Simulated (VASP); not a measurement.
**Hg: single point with PBE**

Crystal: Hg.

```
CELL_PARAMETERS angstrom
-2.04451 2.04451 1.75329
2.04451 -2.04451 1.75329
2.04451 2.04451 -1.75329
ATOMIC_POSITIONS crystal
Hg 0.00000 0.00000 0.00000
```

This cell differs from its parent crystal: strained.

- Program: VASP 6.6.1
- Task: single point
- Functional: PBE
- Potentials or basis: VASP PAW PBE potentials, release 64 (Hg)
- Cutoff: 520 eV
- k mesh: 16 × 16 × 16
- Occupations: gaussian, width 0.1 eV
- Spin: no spin polarisation

| Item | Value |
| --- | --- |
| Pressure | 0.1 GPa |
| Band gap on the k mesh | zero (bands 6 and 7 overlap by 2.14 eV) |

Stress tensor (GPa, compression positive):
```
-0.11  0.00  0.00
 0.00 -0.11  0.00
 0.00  0.00  0.53
```

Levels at points of the mesh, in eV from the Fermi level:
| k point | band 4 | band 5 | band 6 | band 7 | band 8 | band 9 |
| --- | --- | --- | --- | --- | --- | --- |
| (0.00, 0.00, 0.00) | -6.33 | -6.14 | -5.79 | 12.00 | 12.00 | 14.94 |
| (0.50, 0.00, 0.00) | -5.67 | -5.51 | -1.28 | -0.32 | 7.76 | 8.66 |
| (0.50, 0.50, 0.00) | -5.97 | -5.53 | -2.25 | -0.84 | 10.11 | 11.34 |
| (0.50, 0.50, 0.50) | -5.61 | -5.52 | 1.31 | 2.83 | 2.83 | 6.06 |

Run time: 84 s on 1 thread of Intel(R) Xeon(R) Platinum 8259CL CPU @ 2.50GHz (Skylake/Cascade Lake), on a shared host, peak memory 0.25 GiB.

Caveat: the cell differs from its parent crystal (strained); spin-orbit coupling is left out, which moves the levels of the heavy elements.
